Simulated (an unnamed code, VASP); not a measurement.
## Two plane-wave programs on MoN2

```
Mo N
1.0
     2.99139    0.00000    0.00000
    -1.49570    2.59062    0.00000
     0.00000    0.00000    5.52851
Mo N
1 2
Cartesian
  0.0000 0.0000 0.0000
  0.0000 1.7271 1.0538
  1.4957 0.8635 4.4747
```

Alike in both runs: functional PBE; k mesh 14 × 14 × 8; occupations fermi-dirac, width 0.03 eV; no spin polarisation.

The unnamed code relaxed the structure, and its values are those at the end. VASP's run is a single point on that final structure, the one shown.

|  | VASP | unnamed code |
| --- | --- | --- |
| version | VASP 6.6.1 | unnamed code |
| potentials or method | VASP PAW PBE potentials, release 64 (Mo_sv, N) | PAW with the unnamed code's default frozen-core files, scalar-relativistic |
| plane-wave cutoff (eV) | 520 | 420 |
| valence electrons in the cell | 24 | 24 |

VASP gave:

| Property | Result |
| --- | --- |
| pressure (GPa) | 0.3 |
| rms of the force components (eV/Å) | 0.013 |

Task: Which values does the unnamed code return?

Result: Pressure (GPa): 0.0; rms of the force components (eV/Å): 0.001.

The functional is the same, so the differences come from potentials, cutoffs and numerics.
